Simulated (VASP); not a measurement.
O:

```
CELL_PARAMETERS angstrom
0.00000 2.17086 2.17086
2.17086 0.00000 2.17086
2.17086 2.17086 0.00000
ATOMIC_POSITIONS crystal
O 0.25000 0.25000 0.25000
O 0.00000 0.00000 0.00000
```

Base run:

```yaml
Program: VASP 6.6.1
Functional: PBE
Potentials_or_basis: VASP PAW PBE potentials, release 64 (O)
Cutoff: 600 eV
k_mesh: 10 × 10 × 10
Occupations: methfessel-paxton, width 0.12 eV
Spin: no spin polarisation
```

Its results: band gap on the k mesh zero (bands 6 and 7 overlap by 1.13 eV); pressure 5.4 GPa.

Problem. The run is repeated on the same cell with these changes: functional from PBE to revPBE; occupations from methfessel-paxton, width 0.12 eV to gaussian, width 0.272114 eV. What comes out?

Solution. Band gap on the k mesh zero (bands 6 and 7 overlap by 1.13 eV); pressure 8.7 GPa.

Caveats: the cell stands under pressure; so wide a smearing shifts energies and pressures (at least some runs); the PAW data sets were made with another functional, which shifts forces and pressure a little (at least some runs).

Wall-clock times with 2 atoms in the input: revPBE single point, 16 s; PBE single point, 19 s. They ran on one MPI rank of Intel Xeon Platinum 8259CL (Skylake/Cascade Lake). The times give a sense of scale, and aren't a controlled comparison. The hosts were shared with other jobs, which can slow a run.
